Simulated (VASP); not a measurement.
# Ga3As3H in VASP: single point with PBE

Aim: the single point of Ga3As3H with PBE.

All numbers are computed with VASP 6.6.1; they aren't measurements. Logs are shortened: lines on timing, memory, paths and dates and some standing lists are left out, and cuts for length are marked.

### 1 The cell of the first run

The cell holds a slab with vacuum, 7 atoms: a = 4.063 Å, b = 5.746 Å, c = 19.892 Å, α = 90.00°, β = 90.00°, γ = 90.00°.

### 2 Single point, PBE, collinear spin

The input, INCAR:

```
ALGO = Normal ; DIPOL = 0.5 0.5 0.325
EDIFF = 1E-6 ; ENCUT = 520
GGA = PE ; IDIPOL = 3
ISIF = 2 ; ISMEAR = 0
ISPIN = 2 ; LASPH = T
LCHARG = F ; LDIPOL = T
LORBIT = 11 ; LREAL = F
LWAVE = F ; MAGMOM = 0 0 0 0 0 0 1
NBANDS = 40 ; NELM = 150
PREC = Accurate ; SIGMA = 0.05
```

The input, KPOINTS:

```
k-points
0
Gamma
  7 5 1
```

The input, POSCAR:

```
Ga3As3H
1.0
    4.0629609251      0.0000000000      0.0000000000
    0.0000000000      5.7458944437      0.0000000000
    0.0000000000      0.0000000000     19.8924416078
Ga As H
3 3 1
Direct
    0.5000000000      0.5000000000      0.2010813996
    0.0000000000      0.0635976529      0.3146195102
    0.5000000000      0.4877931194      0.3796180525
    0.0000000000      0.2500000000      0.2010813996
    0.5000000000      0.8095618192      0.2945553866
    0.0000000000      0.2894088168      0.4218909761
    0.5000000000      0.4560754834      0.4637960973
```

Potentials or basis: VASP PAW PBE potentials, release 64 (Ga_d, As, H).

Command:

```bash
> cat potpaw_PBE.64/Ga_d/POTCAR potpaw_PBE.64/As/POTCAR potpaw_PBE.64/H/POTCAR > POTCAR
> mpirun -np 1 vasp_std > vasp.out
```

OUTCAR:

```text
EDIFF = 1E-6
   ENCUT = 520
   GGA = PE
   ISIF = 2
   ISMEAR = 0
   ISPIN = 2
   LASPH = T
   LORBIT = 11
   LREAL = F
   NELM = 150
   PREC = Accurate

 ion  position               nearest neighbor table
   1  0.500  0.500  0.201-   4 2.49   4 2.49   5 2.57
   2  0.000  0.064  0.315-   6 2.50   4 2.50   5 2.53   5 2.53
   3  0.500  0.488  0.380-   7 1.68   6 2.48   6 2.48   5 2.51
   4  0.000  0.250  0.201-   1 2.49   1 2.49   2 2.50
   5  0.500  0.810  0.295-   3 2.51   2 2.53   2 2.53   1 2.57
   6  0.000  0.289  0.422-   3 2.48   3 2.48   2 2.50
   7  0.500  0.456  0.464-   3 1.68

  LATTYP: Found a simple orthorhombic cell.
 ALAT       =     4.0629609251
 B/A-ratio  =     1.4142135624
 C/A-ratio  =     4.8960455132

  Lattice vectors:

 A1 = (   4.0629609251,   0.0000000000,   0.0000000000)
 A2 = (   0.0000000000,   5.7458944437,   0.0000000000)
 A3 = (   0.0000000000,   0.0000000000,  19.8924416078)

Analysis of symmetry for initial positions (statically):
=====================================================================
 Subroutine PRICEL returns:
 Original cell was already a primitive cell.

 Routine SETGRP: Setting up the symmetry group for a
 simple orthorhombic supercell.

 Subroutine GETGRP returns: Found  2 space group operations
 (whereof  2 operations were pure point group operations)
 out of a pool of  8 trial point group operations.

The static configuration has the point symmetry C_1h.

Analysis of symmetry for dynamics (positions and initial velocities):
=====================================================================
 Subroutine PRICEL returns:
 Original cell was already a primitive cell.

 Routine SETGRP: Setting up the symmetry group for a
 simple orthorhombic supercell.

 Subroutine GETGRP returns: Found  2 space group operations
 (whereof  2 operations were pure point group operations)
 out of a pool of  8 trial point group operations.

The dynamic configuration has the point symmetry C_1h.

Analysis of structural, dynamic, and magnetic symmetry:
=====================================================================
 Subroutine PRICEL returns:
 Original cell was already a primitive cell.

 Routine SETGRP: Setting up the symmetry group for a
 simple orthorhombic supercell.

 Subroutine GETGRP returns: Found  2 space group operations
 (whereof  2 operations were pure point group operations)
 out of a pool of  8 trial point group operations.

The overall configuration has the point symmetry C_1h.

 Subroutine INISYM returns: Found  2 space group operations
 (whereof  2 operations are pure point group operations),
 and found     1 'primitive' translations

----------------------------------------------------------------------------------------

                                     Primitive cell

  volume of cell :     464.3959

  direct lattice vectors                    reciprocal lattice vectors
     4.062960925  0.000000000  0.000000000     0.246125921  0.000000000  0.000000000
     0.000000000  5.745894444  0.000000000     0.000000000  0.174037308  0.000000000
     0.000000000  0.000000000 19.892441608     0.000000000  0.000000000  0.050270350

  length of vectors
     4.062960925  5.745894444 19.892441608     0.246125921  0.174037308  0.050270350

  position of ions in fractional coordinates (direct lattice)
     0.500000000  0.500000000  0.201081400
     0.000000000  0.063597653  0.314619510
     0.500000000  0.487793119  0.379618052
     0.000000000  0.250000000  0.201081400
     0.500000000  0.809561819  0.294555387
     0.000000000  0.289408817  0.421890976
     0.500000000  0.456075483  0.463796097

  ion indices of the primitive-cell ions
   primitive index   ion index
                 1           1
                 2           2
                 3           3
                 4           4
                 5           5
[... 43 lines left out ...]
   k-points           NKPTS =     12   k-points in BZ     NKDIM =     12   number of bands    NBANDS=     40
   number of dos      NEDOS =    301   number of ions     NIONS =      7
   total plane-waves  NPLWV = 216000
   dimension x,y,z NGX =    30 NGY =   48 NGZ =  150
   dimension x,y,z NGXF=    60 NGYF=   96 NGZF=  300
   ions per type =               3   3   1
   NGX,Y,Z   is equivalent  to a cutoff of  12.28, 13.89, 12.54 a.u.
   NGXF,Y,Z  is equivalent  to a cutoff of  24.55, 27.78, 25.07 a.u.
 SYSTEM =  unknown system
   PREC   = accura    normal or accurate (medium, high low for compatibility)
   ISTART =      0    job   : 0-new  1-cont  2-samecut
   ICHARG =      2    charge: 1-file 2-atom 10-const
   ISPIN  =      2    spin polarized calculation?
   LNONCOLLINEAR =      F non collinear calculations
   LSORBIT =      F    spin-orbit coupling
   LASPH  =      T    aspherical Exc in radial PAW
   ENCUT  =  520.0 eV  38.22 Ry    6.18 a.u.   7.55 10.68 36.99*2*pi/ulx,y,z
   NELM   =    150;   NELMIN=  2; NELMDL= -5     # of ELM steps
   EDIFF  = 0.1E-05   stopping-criterion for ELM
   LREAL  =      F    real-space projection
   EDIFFG = 0.1E-04   stopping-criterion for IOM
   NSW    =      0    number of steps for IOM
   IBRION =     -1    ionic relax: 0-MD 1-quasi-New 2-CG
   NFREE  =      0    steps in history (QN), initial steepest desc. (CG)
   ISIF   =      2    stress and relaxation
   ISYM   =      2    0-nonsym 1-usesym 2-fastsym
   POTIM  = 0.5000    time-step for ionic-motion
   TEBEG  =    0.0;   TEEND  =   0.0 temperature during run
   PSTRESS=    0.0 pullay stress
   NELECT =      55.0000    total number of electrons
   NUPDOWN=      -1.0000    fix difference up-down
   EMIN   =  10.00;   EMAX   =-10.00  energy-range for DOS
   EFERMI =   0.00;   METHOD = LEGACY
   ISMEAR =     0;   SIGMA  =   0.05  broadening in eV -4-tet -1-fermi 0-gaus
   EFERMI_NEDOS =   21; number of points for ismear=-14 and -15
   IALGO  =     38    algorithm
   IMIX   =      4    mixing-type and parameters
     AMIX     =   0.40;   BMIX     =  1.00
     AMIX_MAG =   1.60;   BMIX_MAG =  1.00
  volume/ion in A,a.u.               =      66.34       447.70
  Fermi-wavevector in a.u.,A,eV,Ry     =   0.803957  1.519259  8.794087  0.646347
  Thomas-Fermi vector in A             =   1.911923
   LORBIT       =     11    0 simple, 1 ext, 2 COOP (PROOUT), +10 PAW based schemes
   GGA     = PE    functional components
   LHFCALC =     F    Hartree Fock is set to
   AEXX    =    0.0000 exact exchange contribution
   IVDW    =     0    specifies the selected vdW correction
   LEPSILON=     F    determine dielectric tensor
   LRPA    =     F    only Hartree local field effects (RPA)
 spin polarized calculation
 Gauss-broadening in eV      SIGMA  =   0.05
  energy-cutoff  :      520.00
  volume of cell :      464.40
 maximum number of plane-waves:     12539
 NGX is ok and might be reduce to    30

 number of electron      55.0000040 magnetization       0.0000832

 dipolmoment           0.000000      0.000000      0.070942 electrons x Angstroem

 Free energy of the ion-electron system (eV)
  ---------------------------------------------------
  ext. energy  EPLUGINS =         0.00000000
  ---------------------------------------------------
  free energy    TOTEN  =       -24.54397012 eV

  energy without entropy =      -24.53945902  energy(sigma->0) =      -24.54171457

 E-fermi :  -2.1730     XC(G=0):  -3.6899

 val. band max:       -2.2075916435   @ k =   0.0000   0.4000   0.0000
 cond. band min:      -2.1692201883   @ k =   0.2857   0.2000   0.0000
 fundamental gap:      0.0383714552
 Fermi energy:        -2.1729902081

 spin component 1

 k-point     1 :       0.0000    0.0000    0.0000
  band No.  band energies     occupation
      1     -17.1854      1.00000
      2     -17.1634      1.00000
      3     -17.1099      1.00000
      4     -17.0459      1.00000
      5     -17.0216      1.00000
      6     -16.9864      1.00000
[... 493 lines left out ...]
     38       4.0584      0.00000
     39       4.3703      0.00000
 Fermi energy:        -2.1729902081

 spin component 2

 k-point     1 :       0.0000    0.0000    0.0000
  band No.  band energies     occupation
      1     -17.1854      1.00000
      2     -17.1634      1.00000
      3     -17.1099      1.00000
      4     -17.0459      1.00000
      5     -17.0216      1.00000
      6     -16.9864      1.00000
[... 493 lines left out ...]
     38       4.0584      0.00000
     39       4.3716      0.00000
 [bands above 39 left out]

------------------------ aborting loop because EDIFF is reached ----------------------------------------

 vacuum level on the upper side and lower side of the slab       (xc-potential included)         0.267        -0.268

  FORCE on cell =-STRESS in cart. coord.  units (eV):
  Direction    XX          YY          ZZ          XY          YZ          ZX
  --------------------------------------------------------------------------------------
  -------------------------------------------------------------------------------------
  Total       -0.6449026     -1.2365993     -0.8897167      0.0000000      0.5835407      0.0000000
  in kB       -2.2249298     -4.2662982     -3.0695445      0.0000000      2.0132297      0.0000000
  external PRESSURE =      -3.1869242 kB  Pullay stress =       0.0000000 kB

 VOLUME and BASIS-vectors are now :
 -----------------------------------------------------------------------------
  energy-cutoff  :      520.00
  volume of cell :      464.40
      direct lattice vectors                 reciprocal lattice vectors
     4.062960925  0.000000000  0.000000000     0.246125921  0.000000000  0.000000000
     0.000000000  5.745894444  0.000000000     0.000000000  0.174037308  0.000000000
     0.000000000  0.000000000 19.892441608     0.000000000  0.000000000  0.050270350

 POSITION                                       TOTAL-FORCE (eV/Angst)
 -----------------------------------------------------------------------------------
      2.03148      2.87295      4.00000         0.000000     -0.480230      1.100772
      0.00000      0.36543      6.25855         0.000000      0.045053     -0.196401
      2.03148      2.80281      7.55153         0.000000      0.217743     -0.215476
      0.00000      1.43647      4.00000         0.000000      0.466625     -0.852027
      2.03148      4.65166      5.85943         0.000000     -0.193915      0.153850
      0.00000      1.66291      8.39244         0.000000     -0.429880      0.003402
      2.03148      2.62056      9.22604         0.000000      0.374603      0.005880
 -----------------------------------------------------------------------------------
    total drift:                                0.000000      0.000566      0.000404

  FREE ENERGIE OF THE ION-ELECTRON SYSTEM (eV)
  ---------------------------------------------------
  free  energy   TOTEN  =       -24.5439701189 eV

  energy  without entropy=      -24.5394590187  energy(sigma->0) =      -24.54171457

 vacuum level on the upper side and lower side of the slab         2.836         2.286

 total charge

# of ion       s       p       d       tot
------------------------------------------
    1        0.970   0.587   9.963  11.519
    2        0.906   0.698   9.985  11.589
    3        0.898   0.768   9.984  11.651
    4        1.260   1.462   0.022   2.743
    5        1.241   1.483   0.028   2.751
    6        1.293   1.394   0.031   2.717
    7        0.470   0.011   0.000   0.480
--------------------------------------------------
tot          7.037   6.402  30.012  43.451

 magnetization (x)

# of ion       s       p       d       tot
------------------------------------------
    1       -0.000   0.000   0.000   0.000
    2        0.000   0.000   0.000   0.000
    3       -0.000   0.000   0.000   0.000
    4       -0.000   0.000   0.000   0.000
    5        0.000   0.000   0.000   0.000
    6        0.000   0.000   0.000   0.000
    7        0.000   0.000   0.000   0.000
--------------------------------------------------
tot          0.000   0.000   0.000   0.000
```

Wall time 32 min (1 thread of Intel Xeon 8259CL, shared host); peak memory 0.85 GiB.

Results:

- Free energy: -24.5440 eV
- Largest force: 1.201 eV/Å
- Net moment: 0.00 μB per cell
- Valence electrons inside the program's atomic spheres: Ga 11.52, 11.59, 11.65; As 2.74, 2.75, 2.72; H 0.48

Forces in eV/Å, atoms in the order of the input:
```
Ga   0.000 -0.480  1.101
Ga   0.000  0.045 -0.196
Ga   0.000  0.218 -0.215
As   0.000  0.467 -0.852
As   0.000 -0.194  0.154
As   0.000 -0.430  0.003
H    0.000  0.375  0.006
```
